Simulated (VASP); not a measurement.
# Al (P6_3/mmc) in VASP: notebook

The runs below take Al through single point, with PBE+D3(BJ).

All numbers are computed with VASP 6.6.1; they aren't measurements. Logs are shortened: lines on timing, memory, paths and dates and some standing lists are left out, and cuts for length are marked.

## 1. The cell of the first run

The structure is hexagonal, space group P6_3/mmc (No. 194). The conventional cell has a = 2.814 Å, b = 2.814 Å, c = 9.241 Å, α = 90.00°, β = 90.00°, γ = 120.00°. Al (site symmetry -3m) has 12 Al at 2.81 to 2.82 Å within 3.7 Å. Within 3.7 Å of Al (site symmetry -6m2) lie 12 Al at 2.81 to 2.82 Å.

This isn't the form of Al at room conditions, which is fcc.

## 2. Single point, PBE+D3(BJ)

INCAR reads:

```
SYSTEM = Al
PREC = Accurate
ENCUT = 520
EDIFF = 1E-6
ISMEAR = 0
SIGMA = 0.15
LREAL = .FALSE.
LASPH = .TRUE.
NELM = 80
ALGO = Fast
ISIF = 2
LWAVE = .FALSE.
LCHARG = .FALSE.
GGA = PE
IVDW = 12
NBANDS = 14
```

KPOINTS reads:

```
Automatic mesh
0
G
  18 18 4
  0 0 0
```

POSCAR reads:

```
Al
1.0
    2.8144222649      0.0000000000      0.0000000000
   -1.4072111325      2.4373611784      0.0000000000
    0.0000000000      0.0000000000      9.2410470711
Al
4
Direct
    0.0000000000      0.0000000000      0.0000000000
    0.3333333333      0.6666666667      0.2500000000
    0.0000000000      0.0000000000      0.5000000000
    0.6666666667      0.3333333333      0.7500000000
```

Potentials or basis: VASP PAW PBE potentials, release 64 (Al).

Command:

```sh
> cat potpaw_PBE.64/Al/POTCAR > POTCAR
> mpirun -np 1 vasp_std > vasp.out
```

OUTCAR:

```text
SYSTEM = Al
   PREC = Accurate
   ENCUT = 520
   EDIFF = 1E-6
   ISMEAR = 0
   LREAL = .FALSE.
   LASPH = .TRUE.
   NELM = 80
   ISIF = 2
   GGA = PE
   IVDW = 12
 IVDW          = 12

 ion  position               nearest neighbor table
   1  0.000  0.000  0.000-   2 2.82   4 2.82   4 2.82   2 2.82   4 2.82   2 2.82
   2  0.333  0.667  0.250-   1 2.82   3 2.82   1 2.82   3 2.82   1 2.82   3 2.82
   3  0.000  0.000  0.500-   2 2.82   4 2.82   4 2.82   2 2.82   4 2.82   2 2.82
   4  0.667  0.333  0.750-   1 2.82   3 2.82   1 2.82   3 2.82   1 2.82   3 2.82

  LATTYP: Found a hexagonal cell.
 ALAT       =     2.8144222649
 C/A-ratio  =     3.2834614714

  Lattice vectors:

 A1 = (   2.8144222649,   0.0000000000,   0.0000000000)
 A2 = (  -1.4072111325,   2.4373611784,   0.0000000000)
 A3 = (   0.0000000000,   0.0000000000,   9.2410470711)

Analysis of symmetry for initial positions (statically):
=====================================================================
 Subroutine PRICEL returns:
 Original cell was already a primitive cell.

 Routine SETGRP: Setting up the symmetry group for a
 hexagonal supercell.

 Subroutine GETGRP returns: Found 24 space group operations
 (whereof 12 operations were pure point group operations)
 out of a pool of 24 trial point group operations.

The static configuration has the point symmetry D_3d.
 The point group associated with its full space group is D_6h.

Analysis of symmetry for dynamics (positions and initial velocities):
=====================================================================
 Subroutine PRICEL returns:
 Original cell was already a primitive cell.

 Routine SETGRP: Setting up the symmetry group for a
 hexagonal supercell.

 Subroutine GETGRP returns: Found 24 space group operations
 (whereof 12 operations were pure point group operations)
 out of a pool of 24 trial point group operations.

The dynamic configuration has the point symmetry D_3d.
 The point group associated with its full space group is D_6h.

 Subroutine INISYM returns: Found 24 space group operations
 (whereof 12 operations are pure point group operations),
 and found     1 'primitive' translations

----------------------------------------------------------------------------------------

                                     Primitive cell

  volume of cell :      63.3914

  direct lattice vectors                    reciprocal lattice vectors
     2.814422265  0.000000000  0.000000000     0.355312709  0.205139888  0.000000000
[... 105 lines left out ...]
   ISMEAR =     0;   SIGMA  =   0.15  broadening in eV -4-tet -1-fermi 0-gaus
   EFERMI_NEDOS =   21; number of points for ismear=-14 and -15
   IALGO  =     68    algorithm
   IMIX   =      4    mixing-type and parameters
     AMIX     =   0.40;   BMIX     =  1.00
     AMIX_MAG =   1.60;   BMIX_MAG =  1.00
  volume/ion in A,a.u.               =      15.85       106.95
  Fermi-wavevector in a.u.,A,eV,Ry     =   0.939994  1.776331 12.021957  0.883589
  Thomas-Fermi vector in A             =   2.067362
   LORBIT       =      0    0 simple, 1 ext, 2 COOP (PROOUT), +10 PAW based schemes
   GGA     = PE    functional components
   LHFCALC =     F    Hartree Fock is set to
   AEXX    =    0.0000 exact exchange contribution
   IVDW    =    12    specifies the selected vdW correction
   LEPSILON=     F    determine dielectric tensor
   LRPA    =     F    only Hartree local field effects (RPA)
 non-spin polarized calculation
 RMM-DIIS sequential band-by-band and
 Gauss-broadening in eV      SIGMA  =   0.15
  energy-cutoff  :      520.00
  volume of cell :       63.39
 maximum number of plane-waves:      1724
 NGX is ok and might be reduce to    24

 number of electron      12.0000000 magnetization

 Free energy of the ion-electron system (eV)
  ---------------------------------------------------
  ext. energy  EPLUGINS =         0.00000000
  ---------------------------------------------------
  free energy    TOTEN  =       -14.91271624 eV

  energy without entropy =      -14.89454739  energy(sigma->0) =      -14.90363181

 E-fermi :   8.3968     XC(G=0): -10.3442

 val. band max:        8.3809478052   @ k =   0.3889   0.0556   0.0000
 cond. band min:       8.4315306243   @ k =   0.2778   0.1111   0.2500
 fundamental gap:      0.0505828191
 Fermi energy:         8.3968477931

 k-point     1 :       0.0000    0.0000    0.0000
  band No.  band energies     occupation
      1      -2.9901      2.00000
      2      -1.2702      2.00000
      3      -1.2647      2.00000
      4       3.6440      2.00000
      5       3.9241      2.00000
      6      11.8439      0.00000
      7      11.8561      0.00000
      8      19.4950      0.00000
      9      19.4950      0.00000
     10      19.6334      0.00000
     11      19.6334      0.00000
     12      20.5819      0.00000
     13      20.5862      0.00000
     14      20.7352      0.00000
[... 377 lines left out ...]
      1       2.0633      2.00000
      2       3.6943      2.00000
      3       3.7024      2.00000
      4       4.6826      2.00000
      5       6.3675      2.00000
      6       6.3886      2.00000
      7       8.4611      0.54480
      8       8.9240      0.00000
      9      10.7988      0.00000
     10      11.0115      0.00000
     11      12.0913      0.00000
     12      12.8533      0.00000
     13      13.1411      0.00000
     14      16.5819      0.00000

 [... further k-points ...]

------------------------ aborting loop because EDIFF is reached ----------------------------------------

 Edisp (eV)   -1.40282

 E8    (eV) :    -0.6276

  FORCE on cell =-STRESS in cart. coord.  units (eV):
  Direction    XX          YY          ZZ          XY          YZ          ZX
  --------------------------------------------------------------------------------------
  -------------------------------------------------------------------------------------
  Total      -0.04624    -0.04624     0.09626     0.00000     0.00000     0.00000
  in kB      -1.16860    -1.16860     2.43286     0.00000     0.00000     0.00000
  external pressure =        0.03 kB  Pullay stress =        0.00 kB

 VOLUME and BASIS-vectors are now :
 -----------------------------------------------------------------------------
  energy-cutoff  :      520.00
  volume of cell :       63.39
      direct lattice vectors                 reciprocal lattice vectors
     2.814422265  0.000000000  0.000000000     0.355312709  0.205139888  0.000000000
    -1.407211133  2.437361178  0.000000000     0.000000000  0.410279777  0.000000000
     0.000000000  0.000000000  9.241047071     0.000000000  0.000000000  0.108212846

 POSITION                                       TOTAL-FORCE (eV/Angst)
 -----------------------------------------------------------------------------------
      0.00000      0.00000      0.00000        -0.000000      0.000000      0.000000
     -0.00000      1.62491      2.31026         0.000000      0.000000     -0.000000
      0.00000      0.00000      4.62052        -0.000000      0.000000      0.000000
      1.40721      0.81245      6.93079        -0.000000     -0.000000      0.000000
 -----------------------------------------------------------------------------------
    total drift:                               -0.000000      0.000000      0.000000

  FREE ENERGIE OF THE ION-ELECTRON SYSTEM (eV)
  ---------------------------------------------------
  free  energy   TOTEN  =       -16.3155341205 eV

  energy  without entropy=      -16.2973652691  energy(sigma->0) =      -16.30644969
```

OSZICAR:

```text
N       E                     dE             d eps       ncg     rms          rms(c)
DAV:   1     0.619177019469E+01    0.61918E+01   -0.41909E+03  3124   0.659E+02
DAV:   2    -0.143238407256E+02   -0.20516E+02   -0.18964E+02  4038   0.891E+01
DAV:   3    -0.150042679518E+02   -0.68043E+00   -0.67175E+00  4124   0.131E+01
DAV:   4    -0.150088994529E+02   -0.46315E-02   -0.46306E-02  3764   0.136E+00
DAV:   5    -0.150089528513E+02   -0.53398E-04   -0.53397E-04  4074   0.150E-01    0.273E+00
RMM:   6    -0.149529989763E+02    0.55954E-01   -0.52228E-03  3125   0.423E-01    0.160E+00
RMM:   7    -0.149130293059E+02    0.39970E-01   -0.14425E-02  3221   0.678E-01    0.192E-01
RMM:   8    -0.149127160640E+02    0.31324E-03   -0.68510E-04  3369   0.175E-01    0.228E-02
RMM:   9    -0.149127193365E+02   -0.32725E-05   -0.11129E-04  3624   0.714E-02    0.326E-02
RMM:  10    -0.149127214572E+02   -0.21207E-05   -0.17278E-05  3649   0.287E-02    0.145E-02
RMM:  11    -0.149127154010E+02    0.60562E-05   -0.50216E-06  3397   0.124E-02    0.130E-02
RMM:  12    -0.149127162368E+02   -0.83577E-06   -0.14905E-06  2844   0.760E-03
   1 F= -.16315534E+02 E0= -.16306450E+02  d E =-.181689E-01
```

stdout:

```text
POSCAR found type information on POSCAR Al
 POSCAR found :  1 types and       4 ions
 scaLAPACK will be used
 LDA part: xc-table for (Slater+PW92), standard interpolation
 POSCAR, INCAR and KPOINTS ok, starting setup
 FFT: planning ... GRIDC
 FFT: planning ... GRID_SOFT
 FFT: planning ... GRID
 WAVECAR not read
 entering main loop
```

Run time: 29 s. Hardware: 1 thread of Intel Xeon 6975P-C (Granite Rapids), shared host; peak memory 0.24 GiB.

What came out:

```yaml
Free_energy: -16.3155 eV
Pressure: 0.0 GPa
Band_gap_on_the_k_mesh: zero (bands 6 and 7 overlap by 5.51 eV)
Dispersion_energy_per_atom: -0.351 eV
```

Stress tensor (GPa, compression positive):
```
-0.12  0.00  0.00
 0.00 -0.12  0.00
 0.00  0.00  0.24
```

Levels at points of the mesh, in eV from the Fermi level:
```
           k point  band 3  band 4  band 5  band 6  band 7  band 8  band 9  band 10
(0.00, 0.00, 0.00)   -9.66   -4.75   -4.47    3.45    3.46   11.10   11.10    11.24
(0.50, 0.00, 0.00)   -3.99   -3.94   -3.33   -3.26    0.85    1.28    1.37     1.71
(0.00, 0.00, 0.50)   -7.54   -7.54   -0.93   -0.93    8.40    8.40   11.43    11.43
(0.50, 0.00, 0.50)   -4.86   -4.86   -1.87   -1.87   -1.19   -1.19    4.68     4.68
```

## 3. Single point, PBE+D3(BJ)

INCAR reads:

```
ALGO     = Normal         # electronic algorithm
EDIFF    = 1E-6           # SCF threshold, eV
ENCUT    = 520            # plane-wave cutoff, eV
GGA      = PE             # functional
ISIF     = 2              # what is computed and relaxed
ISMEAR   = 0              # smearing method
IVDW     = 12             # dispersion correction
LASPH    = True           # aspherical terms in the spheres
LCHARG   = False          # write CHGCAR
LREAL    = False          # projectors in reciprocal space
LWAVE    = False          # write WAVECAR
NBANDS   = 14             # bands
NELM     = 100            # most SCF steps
PREC     = Accurate       # precision mode
SIGMA    = 0.1            # smearing width, eV
```

KPOINTS reads:

```
k-points
0
Gamma
  18 18 6
```

POSCAR is that of step 2.

Potentials or basis: VASP PAW PBE potentials, release 64 (Al).

Command:

```sh
> cat potpaw_PBE.64/Al/POTCAR > POTCAR
> mpirun -np 1 vasp_std > vasp.out
```

Wall time 30 s (1 thread of Intel Xeon 6975P-C (Granite Rapids), shared host); peak memory 0.25 GiB.

It converged, with:

| Quantity | Value |
| --- | --- |
| Free energy | -16.3098 eV |
| Pressure | 0.0 GPa |
| Band gap on the k mesh | zero (bands 6 and 7 overlap by 5.51 eV) |
| Dispersion energy per atom | -0.351 eV |

Levels at points of the mesh, in eV from the Fermi level:
```csv
k point,band 2,band 3,band 4,band 5,band 6,band 7,band 8,band 9,band 10,band 11
"(0.00, 0.00, 0.00)",-9.69,-9.68,-4.77,-4.49,3.43,3.44,11.08,11.08,11.22,11.22
"(0.50, 0.00, 0.00)",-5.29,-4.01,-3.96,-3.35,-3.28,0.82,1.26,1.35,1.69,5.86
"(0.00, 0.00, 0.50)",-10.98,-7.56,-7.56,-0.95,-0.95,8.38,8.38,11.41,11.41,11.41
"(0.50, 0.00, 0.50)",-4.96,-4.88,-4.88,-1.89,-1.89,-1.21,-1.21,4.66,4.66,4.76
```

The gap in the log of VASP goes by the Fermi energy; the results here count the filled bands.